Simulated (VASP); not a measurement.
# GdO (P-6m2) in VASP: a series of runs, part 2 of 2

VASP 6.6.1.

## (5) Single point, PBEsol-based screened hybrid with 25 % exact exchange, collinear spin, ferromagnetic start

This run uses another cell than the first one, of 14.83 Å³/atom.

Input file POSCAR:

```
GdO
1.0
    3.2853145422      0.0000000000      0.0000000000
   -1.6426572711      2.8451658530      0.0000000000
    0.0000000000      0.0000000000      3.1734040909
Gd O
1 1
Direct
    0.0000000000      0.0000000000      0.0000000000
    0.6666666667      0.3333333333      0.5000000000
```

Input file INCAR.step1:

```
SYSTEM = GdO
  PREC = Accurate
  ENCUT = 520
  EDIFF = 1E-5
  ISMEAR = -1
  SIGMA = 0.05
  LREAL = .FALSE.
  LASPH = .TRUE.
  NELM = 150
  ALGO = Normal
  ISIF = 2
  LWAVE = .TRUE.
  LCHARG = .FALSE.
  ISPIN = 2
  MAGMOM = 7 0
  LORBIT = 11
  LMAXMIX = 6
  GGA = PE
  NBANDS = 23
  KPAR = 2
```

Input file INCAR.step2:

```
SYSTEM = GdO
  PREC = Accurate
  ENCUT = 520
  EDIFF = 1E-6
  ISMEAR = -1
  SIGMA = 0.05
  LREAL = .FALSE.
  LASPH = .TRUE.
  NELM = 150
  ALGO = Normal
  ISIF = 2
  LWAVE = .FALSE.
  LCHARG = .FALSE.
  ISPIN = 2
  MAGMOM = 7 0
  LORBIT = 11
  LMAXMIX = 6
  GGA = PS
  LHFCALC = .TRUE.
  AEXX = 0.25
  HFSCREEN = 0.207
  PRECFOCK = Normal
  ISTART = 1
  NBANDS = 23
  KPAR = 2
```

Input file KPOINTS:

```
regular mesh
0
G
  5 5 5
  0 0 0
```

Potentials or basis: VASP PAW PBE potentials, release 64 (Gd, O).

Started as:

```sh
$ cat potpaw_PBE.64/Gd/POTCAR potpaw_PBE.64/O/POTCAR > POTCAR
$ cp INCAR.step1 INCAR
$ mpirun -np 2 vasp_std > vasp.out
$ cp INCAR.step2 INCAR
$ mpirun -np 2 vasp_std > vasp.out
```

OUTCAR:

```text
SYSTEM = GdO
   PREC = Accurate
   ENCUT = 520
   EDIFF = 1E-6
   ISMEAR = -1
   LREAL = .FALSE.
   LASPH = .TRUE.
   NELM = 150
   ISIF = 2
   ISPIN = 2
   LORBIT = 11
   GGA = PS
   LHFCALC = .TRUE.
   AEXX = 0.25
   HFSCREEN = 0.207
   PRECFOCK = Normal
   ISTART = 1

 ion  position               nearest neighbor table
   1  0.000  0.000  0.000-   2 2.47   2 2.47   2 2.47   2 2.47   2 2.47   2 2.47
   2  0.667  0.333  0.500-   1 2.47   1 2.47   1 2.47   1 2.47   1 2.47   1 2.47

[... 996 lines left out ...]

 VOLUME and BASIS-vectors are now :
 -----------------------------------------------------------------------------
  energy-cutoff  :      520.00
  volume of cell :       29.66
      direct lattice vectors                 reciprocal lattice vectors
     3.285314542  0.000000000  0.000000000     0.304384858  0.175736680  0.000000000
    -1.642657271  2.845165853  0.000000000     0.000000000  0.351473359  0.000000000
     0.000000000  0.000000000  3.173404091     0.000000000  0.000000000  0.315119024

 POSITION                                       TOTAL-FORCE (eV/Angst)
 -----------------------------------------------------------------------------------
      0.00000      0.00000      0.00000        -0.000000     -0.000000      0.000000
      1.64266      0.94839      1.58670         0.000000      0.000000      0.000000
 -----------------------------------------------------------------------------------
    total drift:                                0.000008      0.000015     -0.000002

  FREE ENERGIE OF THE ION-ELECTRON SYSTEM (eV)
  ---------------------------------------------------
  free  energy   TOTEN  =       -36.4505682515 eV

  energy  without entropy=      -36.4498587883  energy(sigma->0) =      -36.45021352

 total charge

# of ion       s       p       d       f       tot
--------------------------------------------------
    1        2.028   5.640   0.638   6.965  15.270
    2        1.554   3.452   0.000   0.000   5.006
--------------------------------------------------
tot          3.581   9.092   0.638   6.965  20.275

 magnetization (x)

# of ion       s       p       d       f       tot
--------------------------------------------------
    1        0.011  -0.032   0.388   6.906   7.274
    2       -0.002  -0.046   0.000   0.000  -0.047
--------------------------------------------------
tot          0.010  -0.077   0.388   6.906   7.227
```

It took 47 min on 2 MPI ranks of Intel Xeon Platinum 8375C at 2.90GHz (Ice Lake), shared host; peak memory 0.27 GiB.

What came out:

- Free energy: -36.4506 eV
- Pressure: 0.1 GPa
- Band gap on the k mesh: zero (filled and empty bands overlap)
- Net moment: 7.98 μB per cell
- Site moments: Gd +7.27; O -0.05 μB
- Valence electrons inside the program's atomic spheres: Gd 15.27; O 5.01

Levels at points of the mesh, in eV from the Fermi level:
Spin up:
```
           k point  band 13  band 14  band 15  band 16  band 17  band 18  band 19  band 20
(0.00, 0.00, 0.00)    -6.03    -6.03    -5.09    -3.48    -0.11     3.22     3.22     6.27
```
Spin down:
```csv
k point,band 4,band 5,band 6,band 7,band 8,band 9,band 10,band 11,band 12,band 13
"(0.00, 0.00, 0.00)",-21.71,-21.71,-6.00,-6.00,-5.30,-0.51,1.04,3.53,3.53,3.67
```

Caveat: the k points lie up to 0.44 Å⁻¹ apart, too coarse for converged energies and pressures of a metal; the PAW data sets were made with another functional, which shifts forces and pressure a little; spin-orbit coupling is left out, which moves the levels of the heavy elements; a cell with one magnetic atom can't hold antiferromagnetic order, which such compounds often take.

## (6) The runs side by side

```tsv
level	spin	cell	k mesh	cutoff (eV)	second try	grid for exact exchange (PRECFOCK)	share of exact exchange	screening parameter	gap on the mesh (eV)	pressure (GPa)	moment (μB)
PBE	off	a = 3.113, b = 3.113, c = 3.038 Å, angles 90.0, 90.0, 120.0°, 2 atoms	10 × 10 × 9	800	not_converged	-	-	-	none	19.3	-
PBEsol-based global hybrid with 25 % exact exchange	collinear, ferromagnetic start	a = 3.113, b = 3.113, c = 3.038 Å, angles 90.0, 90.0, 120.0°, 2 atoms	5 × 5 × 5	520	-	Normal	0.25	-	none	24.0	7.01
PBEsol-based global hybrid with 25 % exact exchange	collinear, ferromagnetic start	a = 3.278, b = 3.278, c = 3.144 Å, angles 90.0, 90.0, 120.0°, 2 atoms	5 × 5 × 5	520	-	Normal	0.25	-	none	0.2	7.79
PBEsol-based screened hybrid with 25 % exact exchange	collinear, ferromagnetic start	a = 3.285, b = 3.285, c = 3.173 Å, angles 90.0, 90.0, 120.0°, 2 atoms	5 × 5 × 5	520	-	Normal	0.25	0.207 1/Å	none	0.1	7.98
```

Alike in all rows: task single point; potentials or basis VASP PAW PBE potentials, release 64 (Gd, O); smearing fermi-dirac 0.05 eV.

Caveats: some runs use coarse meshes; spin-orbit coupling is left out, which moves the levels of the heavy elements; the PAW data sets were made with another functional, which shifts forces and pressure a little (at least some runs); a cell with one magnetic atom can't hold antiferromagnetic order, which such compounds often take (at least some runs); the cell stands under pressure (at least some runs); semilocal functionals describe open f shells poorly, which spoils levels, moments and volumes (at least some runs).

Total energies depend on the potentials used, so only differences within one code and one set of settings carry meaning.
